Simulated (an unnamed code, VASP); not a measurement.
# In2TeS in VASP and in the unnamed code

Contents of INCAR:

```
SYSTEM = In2TeS
  PREC = Accurate
  ENCUT = 600
  EDIFF = 1E-7
  ISMEAR = 0
  SIGMA = 0.1
  LREAL = .False.
  LASPH = .True.
  NELM = 80
  ALGO = Normal
  ISIF = 3
  LWAVE = .False.
  LCHARG = .False.
  GGA = PE
  IBRION = 2
  NSW = 90
  EDIFFG = -0.04
```

File KPOINTS:

```
Automatic mesh
0
Gamma
  6 6 2
  0 0 0
```

POSCAR

```
In2TeS
1.0
    3.9525546900      0.0000000000      0.0000000000
   -1.9762773400      3.4230127700      0.0000000000
    0.0000000000      0.0000000000      8.3141527800
In Te S
2 1 1
Direct
    0.6666666700      0.3333333300      0.2560527100
    0.6666666700      0.3333333300      0.7439472900
    0.0000000000      0.0000000000      0.0000000000
    0.6666666700      0.3333333300      0.0000000000
```

Input for the unnamed code:

```yaml
crystal:
  lattice:
    - [3.95255469, 0.0, 0.0]
    - [-1.97627734, 3.42301277, 0.0]
    - [0.0, 0.0, 8.31415278]
  atoms:
    - { symbol: In, position: [0.66666667, 0.33333333, 0.25605271] }
    - { symbol: In, position: [0.66666667, 0.33333333, 0.74394729] }
    - { symbol: Te, position: [0.0, 0.0, 0.0] }
    - { symbol: S, position: [0.66666667, 0.33333333, 0.0] }
basis:
  ecutwfc: 420
kpoints:
  mp_grid: { grid: [6, 6, 2] }
hamiltonian:
  xc: pbe
scf:
  occupations: { method: gaussian, width: 0.1 }
  lower_state_search: "off"
output:
  forces: true
  stress: true
  eigenvalues: true
relax:
  adjacent_minimum: "off"
  f_tol: 0.04
  max_steps: 70
  cell: { stress_tol: 0.4 }
```

Alike in both runs: task relaxation of cell and atoms; functional PBE; k mesh 6 × 6 × 2; occupations gaussian, width 0.1 eV; no spin polarisation.

```csv
,VASP,unnamed code
version,VASP 6.6.1,unnamed code
potentials or method,"VASP PAW PBE potentials, release 64 (In_d, Te, S), cutoff 600 eV","scalar-relativistic, plane waves, PAW"
valence electrons in the cell,38,48
```

|  | VASP | unnamed code | unnamed code less VASP |
| --- | --- | --- | --- |
| gap on the k mesh at the Fermi level, each at its own relaxed structure (eV) | none | none | - |
| relaxed volume (Å³/atom) | 58.17 | 57.30 | -0.871 |
| relaxed cell length with the largest relative difference (Å) | 5.238 | 5.191 | -0.0466 |

A gap of «none» marks a metal or a gap that the smearing closes. VASP's potentials hold 38 valence electrons a cell and the unnamed code's 48, so a difference there can come from the potentials and not from the codes.

The k mesh is coarse, so the values compare programs but aren't converged. Spin-orbit coupling is off throughout. Noted on VASP's run: the volume moved by over 15 %.

Run times:

- unnamed code: 39 s of wall time on 1 thread of an AMD EPYC 9R45 (Zen 5), started by `dft run input.yaml --threads 1 --pin off --max-ram 2560MiB --backend cpu --events-out ev --progress --plain --runs-dir out`.

Each time is that of a single run on a shared host, so it is rough. The unnamed code's time covers its whole relaxation, of 14 steps. The unnamed code was a development build.
